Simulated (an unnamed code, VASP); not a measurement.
## Two plane-wave programs on TaN

Contents of INCAR:

```
PREC = Accurate
ENCUT = 700
EDIFF = 1E-6
ISMEAR = 0
SIGMA = 0.05
LREAL = F
LASPH = T
NELM = 200
ALGO = Normal
ISIF = 2
LWAVE = F
LCHARG = F
ISPIN = 2
MAGMOM = 2 2 2 0 0 0
LORBIT = 11
LMAXMIX = 4
LDAU = T
LDAUTYPE = 2
LDAUL = 2 -1
LDAUU = 2 0
LDAUJ = 0 0
LDAUPRINT = 1
GGA = CA
NBANDS = 40
GGA_COMPAT = F
```

KPOINTS

```
Automatic mesh
0
Gamma
  4 4 6
```

File POSCAR:

```
TaN
1.0
    5.1960001500      0.0000000000      0.0000000000
   -2.5980000800      4.4998681300      0.0000000000
    0.0000000000      0.0000000000      2.9109996000
Ta N
3 3
Direct
    0.3333333333      0.6666666667      0.5000000000
    0.6666666667      0.3333333333      0.5000000000
    0.0000000000      0.0000000000      0.0000000000
    0.3928500000      0.0000000000      0.0000000000
    0.6071500000      0.6071500000      0.0000000000
    0.0000000000      0.3928500000      0.0000000000
```

Input for the unnamed code:

```yaml
crystal:
  lattice:
    - [5.19600015, 0.0, 0.0]
    - [-2.59800008, 4.49986813, 0.0]
    - [0.0, 0.0, 2.9109996]
  atoms:
    - { symbol: Ta, position: [0.3333333333, 0.6666666667, 0.5], spin: 2.0 }
    - { symbol: Ta, position: [0.6666666667, 0.3333333333, 0.5], spin: 2.0 }
    - { symbol: Ta, position: [0.0, 0.0, 0.0], spin: 2.0 }
    - { symbol: "N", position: [0.39285, 0.0, 0.0] }
    - { symbol: "N", position: [0.60715, 0.60715, 0.0] }
    - { symbol: "N", position: [0.0, 0.39285, 0.0] }
basis:
  ecutwfc: 420
  ecutrho_ratio: 4
kpoints:
  mp_grid: { grid: [4, 4, 6] }
hamiltonian:
  xc: lda
  hubbard:
    sites:
      - { site: 0, l: d, u_eff: 2.0 }
      - { site: 1, l: d, u_eff: 2.0 }
      - { site: 2, l: d, u_eff: 2.0 }
scf:
  occupations: { method: gaussian, width: 0.05 }
  lower_state_search: "off"
  max_iter: 150
output:
  forces: true
  stress: true
  eigenvalues: true
  populations: true
  hubbard: { sites: [{ site: 0, l: d }, { site: 1, l: d }, { site: 2, l: d }] }
magnetization:
  spin_polarized: true
```

Alike in both runs: task single point; functional LDA; k mesh 4 × 4 × 6; occupations gaussian, width 0.05 eV; collinear spin; Hubbard terms Ta d U = 2.0 eV.

```csv
,VASP,unnamed code
version,VASP 6.6.1,unnamed code
potentials or method,"VASP PAW LDA potentials, release 64 (Ta_sv_GW, N)","scalar-relativistic, plane waves, PAW"
plane-wave cutoff (eV),700,420
valence electrons in the cell,54,54
```

|  | VASP | unnamed code | unnamed code less VASP |
| --- | --- | --- | --- |
| gap on the k mesh at the Fermi level (eV) | none | none | - |
| pressure (GPa) | -2.9 | -8.2 | -5.30 |
| traceless stress, the component that is largest in VASP (GPa) | -0.68 | -1.29 | -0.610 |
| rms of the force components (eV/Å) | 0.039 | 0.020 | -0.0192 |
| net moment per atom (μB) | 0.00 | 0.00 | 0.000 |

LDA's correlation is that of Perdew and Zunger in VASP and of Perdew and Wang (1992) in the unnamed code. The programs project onto different local orbitals, so the same U acts differently, and such runs can settle in different states. Atom by atom the forces differ by 0.059 eV/Å (rms over components). A gap of «none» marks a metal or a gap that the smearing closes. The unnamed code's warnings: filled band counts differ across k points, seeded moment not kept.

Neither program's run includes spin-orbit coupling.

Run times:

- unnamed code: 3.7 s of wall time on 4 threads of an Arm Neoverse V2, started by `dft run input.yaml --threads 4 --pin off --max-ram 6144MiB --backend cpu --events-out ev --progress --plain --runs-dir out`.

Each time is that of a single run on a shared host, so it is rough. A time includes anything else that the run computed. The unnamed code was a development build.
